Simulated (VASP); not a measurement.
# GaAs (F-43m) in VASP: a series of runs

Runs on GaAs. Level: PBE. Tasks: relaxation of cell and atoms, single point.

Everything below comes from runs of VASP 6.6.1. Logs are shortened: lines on timing, memory, paths and dates and some standing lists are left out, and cuts for length are marked.

### Step 1. The cell of the first run

Symmetry: F-43m, No. 216, cubic system. The conventional cell has a = 5.653 Å, b = 5.653 Å, c = 5.653 Å, α = 90.00°, β = 90.00°, γ = 90.00°. Ga (site symmetry -43m) has 4 As at 2.45 Å within 3.2 Å. Within 3.2 Å of As (site symmetry -43m) lie 4 Ga at 2.45 Å.

### Step 2. Relaxation of cell and atoms, PBE

INCAR

```
PREC     = Accurate       # precision mode
ENCUT    = 500            # plane-wave cutoff, eV
EDIFF    = 1E-7           # SCF threshold, eV
ISMEAR   = 0              # smearing method
SIGMA    = 0.02           # smearing width, eV
LREAL    = F              # projectors in reciprocal space
LASPH    = T              # aspherical terms in the spheres
NELM     = 120            # most SCF steps
ALGO     = Normal         # electronic algorithm
ISIF     = 3              # what is computed and relaxed
LWAVE    = F              # write WAVECAR
LCHARG   = F              # write CHGCAR
GGA      = PE             # functional
IBRION   = 2              # ionic algorithm
NSW      = 100            # ionic steps
EDIFFG   = -0.002         # ionic threshold
GGA_COMPAT= F            
NELMIN   = 4
```

KPOINTS

```
regular mesh
0
Gamma
  12 12 12
```

POSCAR

```
GaAs
1.0
    0.0000000000      2.8265000000      2.8265000000
    2.8265000000      0.0000000000      2.8265000000
    2.8265000000      2.8265000000      0.0000000000
Ga As
1 1
Direct
    0.0000000000      0.0000000000      0.0000000000
    0.2500000000      0.2500000000      0.2500000000
```

Potentials or basis: VASP PAW PBE potentials, release 64 (Ga_d, As).

The run is started by

```
$ cat potpaw_PBE.64/Ga_d/POTCAR potpaw_PBE.64/As/POTCAR > POTCAR
$ mpirun -np 1 vasp_std > vasp.out
```

OUTCAR:

```text
PREC = Accurate
   ENCUT = 500
   EDIFF = 1E-7
   ISMEAR = 0
   LREAL = F
   LASPH = T
   NELM = 120
   ISIF = 3
   GGA = PE
   IBRION = 2
   NSW = 100
   EDIFFG = -0.002
   NELMIN = 4

 ion  position               nearest neighbor table
   1  0.000  0.000  0.000-   2 2.45   2 2.45   2 2.45   2 2.45
   2  0.250  0.250  0.250-   1 2.45   1 2.45   1 2.45   1 2.45

  LATTYP: Found a face centered cubic cell.
 ALAT       =     5.6530000000

  Lattice vectors:

 A1 = (   0.0000000000,   2.8265000000,   2.8265000000)
 A2 = (   2.8265000000,   0.0000000000,   2.8265000000)
 A3 = (   2.8265000000,   2.8265000000,   0.0000000000)

Analysis of symmetry for initial positions (statically):
=====================================================================
 Subroutine PRICEL returns:
 Original cell was already a primitive cell.

 Routine SETGRP: Setting up the symmetry group for a
 face centered cubic supercell.

 Subroutine GETGRP returns: Found 24 space group operations
 (whereof 24 operations were pure point group operations)
 out of a pool of 48 trial point group operations.

The static configuration has the point symmetry T_d .

Analysis of symmetry for dynamics (positions and initial velocities):
=====================================================================
 Subroutine PRICEL returns:
 Original cell was already a primitive cell.

 Routine SETGRP: Setting up the symmetry group for a
 face centered cubic supercell.

 Subroutine GETGRP returns: Found 24 space group operations
 (whereof 24 operations were pure point group operations)
 out of a pool of 48 trial point group operations.

The dynamic configuration has the point symmetry T_d .

 Subroutine INISYM returns: Found 24 space group operations
 (whereof 24 operations are pure point group operations),
 and found     1 'primitive' translations

----------------------------------------------------------------------------------------

                                     Primitive cell

  volume of cell :      45.1624

  direct lattice vectors                    reciprocal lattice vectors
     0.000000000  2.826500000  2.826500000    -0.176897223  0.176897223  0.176897223
     2.826500000  0.000000000  2.826500000     0.176897223 -0.176897223  0.176897223
     2.826500000  2.826500000  0.000000000     0.176897223  0.176897223 -0.176897223

  length of vectors
     3.997274634  3.997274634  3.997274634     0.306394977  0.306394977  0.306394977

  position of ions in fractional coordinates (direct lattice)
     0.000000000  0.000000000  0.000000000
     0.250000000  0.250000000  0.250000000

  ion indices of the primitive-cell ions
   primitive index   ion index
                 1           1
                 2           2

----------------------------------------------------------------------------------------

 KPOINTS: regular mesh

Automatic generation of k-mesh.
 Grid dimensions read from file:
 generate k-points for:   12   12   12

 Generating k-lattice:

  Cartesian coordinates                     Fractional coordinates (reciprocal lattice)
    -0.014741435  0.014741435  0.014741435     0.083333333  0.000000000  0.000000000
     0.014741435 -0.014741435  0.014741435     0.000000000  0.083333333  0.000000000
     0.014741435  0.014741435 -0.014741435     0.000000000  0.000000000  0.083333333

  Length of vectors
     0.025532915  0.025532915  0.025532915

  Shift w.r.t. Gamma in fractional coordinates (k-lattice)
     0.000000000  0.000000000  0.000000000

 Subroutine IBZKPT returns following result:
 ===========================================

 Found     72 irreducible k-points:

 Following reciprocal coordinates:
            Coordinates               Weight
  0.000000  0.000000  0.000000      1.000000
  0.083333  0.000000  0.000000      8.000000
  0.166667  0.000000  0.000000      8.000000
  0.250000  0.000000  0.000000      8.000000
  0.333333  0.000000  0.000000      8.000000
  0.416667  0.000000  0.000000      8.000000
[... 16 lines left out ...]
  0.500000  0.166667  0.000000     24.000000
 -0.416667  0.166667  0.000000     24.000000
 [... further k-points ...]
   k-points           NKPTS =     72   k-points in BZ     NKDIM =     72   number of bands    NBANDS=     13
   number of dos      NEDOS =    301   number of ions     NIONS =      2
   total plane-waves  NPLWV =  27000
   dimension x,y,z NGX =    30 NGY =   30 NGZ =   30
   dimension x,y,z NGXF=    60 NGYF=   60 NGZF=   60
   ions per type =               1   1
   NGX,Y,Z   is equivalent  to a cutoff of  12.48, 12.48, 12.48 a.u.
   NGXF,Y,Z  is equivalent  to a cutoff of  24.95, 24.95, 24.95 a.u.
 SYSTEM =  unknown system
   PREC   = accura    normal or accurate (medium, high low for compatibility)
   ISTART =      0    job   : 0-new  1-cont  2-samecut
   ICHARG =      2    charge: 1-file 2-atom 10-const
   ISPIN  =      1    spin polarized calculation?
   LNONCOLLINEAR =      F non collinear calculations
   LSORBIT =      F    spin-orbit coupling
   LASPH  =      T    aspherical Exc in radial PAW
   ENCUT  =  500.0 eV  36.75 Ry    6.06 a.u.   7.29  7.29  7.29*2*pi/ulx,y,z
   NELM   =    120;   NELMIN=  4; NELMDL= -5     # of ELM steps
   EDIFF  = 0.1E-06   stopping-criterion for ELM
   LREAL  =      F    real-space projection
   EDIFFG = -.2E-02   stopping-criterion for IOM
   NSW    =    100    number of steps for IOM
   IBRION =      2    ionic relax: 0-MD 1-quasi-New 2-CG
   NFREE  =      1    steps in history (QN), initial steepest desc. (CG)
   ISIF   =      3    stress and relaxation
   ISYM   =      2    0-nonsym 1-usesym 2-fastsym
   POTIM  = 0.5000    time-step for ionic-motion
   TEBEG  =    0.0;   TEEND  =   0.0 temperature during run
   PSTRESS=    0.0 pullay stress
   NELECT =      18.0000    total number of electrons
   NUPDOWN=      -1.0000    fix difference up-down
   EMIN   =  10.00;   EMAX   =-10.00  energy-range for DOS
   EFERMI =   0.00;   METHOD = LEGACY
   ISMEAR =     0;   SIGMA  =   0.02  broadening in eV -4-tet -1-fermi 0-gaus
   EFERMI_NEDOS =   21; number of points for ismear=-14 and -15
   IALGO  =     38    algorithm
   IMIX   =      4    mixing-type and parameters
     AMIX     =   0.40;   BMIX     =  1.00
     AMIX_MAG =   1.60;   BMIX_MAG =  1.00
  volume/ion in A,a.u.               =      22.58       152.39
  Fermi-wavevector in a.u.,A,eV,Ry     =   1.204777  2.276698 19.748689  1.451488
  Thomas-Fermi vector in A             =   2.340492
   LORBIT       =      0    0 simple, 1 ext, 2 COOP (PROOUT), +10 PAW based schemes
   GGA     = PE    functional components
   LHFCALC =     F    Hartree Fock is set to
   AEXX    =    0.0000 exact exchange contribution
   IVDW    =     0    specifies the selected vdW correction
   LEPSILON=     F    determine dielectric tensor
   LRPA    =     F    only Hartree local field effects (RPA)
 conjugate gradient relaxation of ions
 non-spin polarized calculation
 Gauss-broadening in eV      SIGMA  =   0.02
  energy-cutoff  :      500.00
  volume of cell :       45.16
 maximum number of plane-waves:      1167
 NGX is ok and might be reduce to    30

--------------------------------------- Ionic step        1  -------------------------------------------

 number of electron      17.9999995 magnetization

 Free energy of the ion-electron system (eV)
  ---------------------------------------------------
  ext. energy  EPLUGINS =         0.00000000
  ---------------------------------------------------
  free energy    TOTEN  =        -8.25130211 eV

  energy without entropy =       -8.25130211  energy(sigma->0) =       -8.25130211

------------------------ aborting loop because EDIFF is reached ----------------------------------------

  FORCE on cell =-STRESS in cart. coord.  units (eV):
  Direction    XX          YY          ZZ          XY          YZ          ZX
  --------------------------------------------------------------------------------------
  -------------------------------------------------------------------------------------
  Total        0.9889228      0.9889228      0.9889228      0.0000000      0.0000000      0.0000000
  in kB       35.0829426     35.0829426     35.0829426      0.0000000      0.0000000      0.0000000
  external PRESSURE =      35.0829426 kB  Pullay stress =       0.0000000 kB

 VOLUME and BASIS-vectors are now :
 -----------------------------------------------------------------------------
  energy-cutoff  :      500.00
  volume of cell :       45.16
      direct lattice vectors                 reciprocal lattice vectors
     0.000000000  2.826500000  2.826500000    -0.176897223  0.176897223  0.176897223
     2.826500000  0.000000000  2.826500000     0.176897223 -0.176897223  0.176897223
     2.826500000  2.826500000  0.000000000     0.176897223  0.176897223 -0.176897223
[... 37 lines left out ...]
 POSITION                                       TOTAL-FORCE (eV/Angst)
 -----------------------------------------------------------------------------------
      0.00000      0.00000      0.00000         0.000000      0.000000      0.000000
      1.44696      1.44696      1.44696        -0.000000     -0.000000     -0.000000
 -----------------------------------------------------------------------------------
    total drift:                                0.000000      0.000000      0.000000

  FREE ENERGIE OF THE ION-ELECTRON SYSTEM (eV)
  ---------------------------------------------------
  free  energy   TOTEN  =        -8.2725451124 eV

  energy  without entropy=       -8.2725245155  energy(sigma->0) =       -8.27253481

--------------------------------------- Ionic step        3  -------------------------------------------

 number of electron      17.9999988 magnetization

 Free energy of the ion-electron system (eV)
  ---------------------------------------------------
  ext. energy  EPLUGINS =         0.00000000
  ---------------------------------------------------
  free energy    TOTEN  =        -8.27596643 eV

  energy without entropy =       -8.27596643  energy(sigma->0) =       -8.27596643

 E-fermi :   3.5422     XC(G=0):  -9.3621

 val. band max:        3.4677041309   @ k =   0.0000   0.0000   0.0000
 cond. band min:       3.6135656578   @ k =   0.0000   0.0000   0.0000
 fundamental gap:      0.1458615269
 Fermi energy:         3.5422012846

 k-point     1 :       0.0000    0.0000    0.0000
  band No.  band energies     occupation
      1     -11.2546      2.00000
      2     -11.2546      2.00000
      3     -11.2546      2.00000
      4     -11.1870      2.00000
      5     -11.1870      2.00000
      6      -8.9057      2.00000
      7       3.4677      2.00000
      8       3.4677      2.00000
      9       3.4677      2.00000
     10       3.6136      0.00000
     11       7.1831      0.00000
     12       7.1831      0.00000
     13       7.1831      0.00000

 k-point     2 :       0.0833    0.0000    0.0000
  band No.  band energies     occupation
      1     -11.2594      2.00000
      2     -11.2532      2.00000
      3     -11.2532      2.00000
      4     -11.1871      2.00000
      5     -11.1871      2.00000
      6      -8.8299      2.00000
      7       2.1826      2.00000
      8       3.3633      2.00000
      9       3.3633      2.00000
     10       4.5673      0.00000
     11       7.3089      0.00000
[... 339 lines left out ...]
 k-point    24 :      -0.4167    0.1667    0.0000
  band No.  band energies     occupation
      1     -11.3230      2.00000
      2     -11.2349      2.00000
      3     -11.2322      2.00000
      4     -11.1875      2.00000
      5     -11.1846      2.00000
      6      -7.1196      2.00000
      7      -2.7778      2.00000
      8       0.8024      2.00000
      9       2.0909      2.00000
     10       5.6972      0.00000
     11       7.9771      0.00000
     12       8.9393      0.00000
     13      11.1847      0.00000

 [... further k-points ...]

------------------------ aborting loop because EDIFF is reached ----------------------------------------

  FORCE on cell =-STRESS in cart. coord.  units (eV):
  Direction    XX          YY          ZZ          XY          YZ          ZX
  --------------------------------------------------------------------------------------
  -------------------------------------------------------------------------------------
  Total       -0.0015842     -0.0015842     -0.0015842     -0.0000000      0.0000000      0.0000000
  in kB       -0.0534037     -0.0534037     -0.0534037     -0.0000000      0.0000000      0.0000000
  external PRESSURE =      -0.0534037 kB  Pullay stress =       0.0000000 kB

 VOLUME and BASIS-vectors are now :
 -----------------------------------------------------------------------------
  energy-cutoff  :      500.00
  volume of cell :       47.53
      direct lattice vectors                 reciprocal lattice vectors
     0.000000000  2.875002199  2.875002199    -0.173912910  0.173912910  0.173912910
     2.875002199  0.000000000  2.875002199     0.173912910 -0.173912910  0.173912910
     2.875002199  2.875002199  0.000000000     0.173912910  0.173912910 -0.173912910

 POSITION                                       TOTAL-FORCE (eV/Angst)
 -----------------------------------------------------------------------------------
      0.00000      0.00000      0.00000        -0.000000      0.000000     -0.000000
      1.43750      1.43750      1.43750         0.000000     -0.000000      0.000000
 -----------------------------------------------------------------------------------
    total drift:                                0.000000      0.000000      0.000000

  FREE ENERGIE OF THE ION-ELECTRON SYSTEM (eV)
  ---------------------------------------------------
  free  energy   TOTEN  =        -8.2759664264 eV

  energy  without entropy=       -8.2759664263  energy(sigma->0) =       -8.27596643

 reached required accuracy - stopping structural energy minimisation
```

Run time: 90 s. Hardware: 1 thread of Intel Xeon 8481C, shared host; peak memory 0.2 GiB.

What came out:

- Free energy: -8.2760 eV
- Relaxed volume: 23.76 Å³/atom
- Relaxed cell: a = 4.066 Å, b = 4.066 Å, c = 4.066 Å, α = 60.00°, β = 60.00°, γ = 60.00°
- Space group after relaxing (to 0.1 Å): F-43m (No. 216)
- Energy gained by relaxing: 12.3 meV/atom
- Ionic steps: 3
- Pressure after relaxing: 0.0 GPa
- Band gap on the k mesh: 0.15 eV

The path:
```tsv
step	energy change (eV)	largest force (eV/Å)	pressure (GPa)	volume (Å³)
1	0.0000	0.0000	3.51	45.16
2	-0.0212	0.0000	-1.11	48.47
3	-0.0247	0.0000	-0.01	47.53
```

Final structure:
```cif
data_structure
_symmetry_space_group_name_H-M 'P 1'
_symmetry_Int_Tables_number 1
_cell_length_a 4.0659
_cell_length_b 4.0659
_cell_length_c 4.0659
_cell_angle_alpha 60.000
_cell_angle_beta 60.000
_cell_angle_gamma 60.000
_cell_volume 47.53
loop_
_atom_site_label
_atom_site_type_symbol
_atom_site_fract_x
_atom_site_fract_y
_atom_site_fract_z
_atom_site_occupancy
Ga1 Ga 0.00000 0.00000 0.00000 1
As1 As 0.25000 0.25000 0.25000 1
```

Caveat: semilocal functionals underestimate gaps, and a narrow one can read as zero.

### Step 3. Single point, PBE

This run uses another cell than the first one, of 23.71 Å³/atom.

INCAR

```
  PREC = Accurate
  ENCUT = 500
  EDIFF = 1E-6
  ISMEAR = 0
  SIGMA = 0.02
  LREAL = False
  LASPH = True
  NELM = 120
  ALGO = Normal
  ISIF = 2
  LWAVE = False
  LCHARG = False
  GGA = PE
  NBANDS = 16
  GGA_COMPAT = False
```

KPOINTS

```
Automatic mesh
0
Gamma
  12 12 12
```

POSCAR

```
GaAs
1.0
    0.0000000000      2.8726958254      2.8726958254
    2.8726958254      0.0000000000      2.8726958254
    2.8726958254      2.8726958254      0.0000000000
Ga As
1 1
Direct
    0.0000000000      0.0000000000      0.0000000000
    0.2500000000      0.2500000000      0.2500000000
```

Potentials or basis: VASP PAW PBE potentials, release 64 (Ga_d, As).

The run is started by

```
$ cat potpaw_PBE.64/Ga_d/POTCAR potpaw_PBE.64/As/POTCAR > POTCAR
$ mpirun -np 1 vasp_std > vasp.out
```

Run time: 48 s. Hardware: 1 thread of AMD EPYC (Zen 3), shared host; peak memory 0.17 GiB.

It converged, with:

| Quantity | Value |
| --- | --- |
| Free energy | -8.2762 eV |
| Pressure | 0.1 GPa |
| Band gap on the k mesh | 0.16 eV |

Levels at points of the mesh, in eV from the valence-band top:
| k point | band 7 | band 8 | band 9 | band 10 | band 11 | band 12 |
| --- | --- | --- | --- | --- | --- | --- |
| (0.00, 0.00, 0.00) | 0.00 | 0.00 | 0.00 | 0.16 | 3.72 | 3.72 |
| (0.50, 0.00, 0.00) | -6.38 | -1.07 | -1.07 | 0.87 | 4.62 | 4.62 |
| (0.50, 0.50, 0.00) | -6.60 | -2.51 | -2.51 | 1.55 | 1.68 | 9.79 |

Caveat: semilocal functionals underestimate gaps, and a narrow one can read as zero.
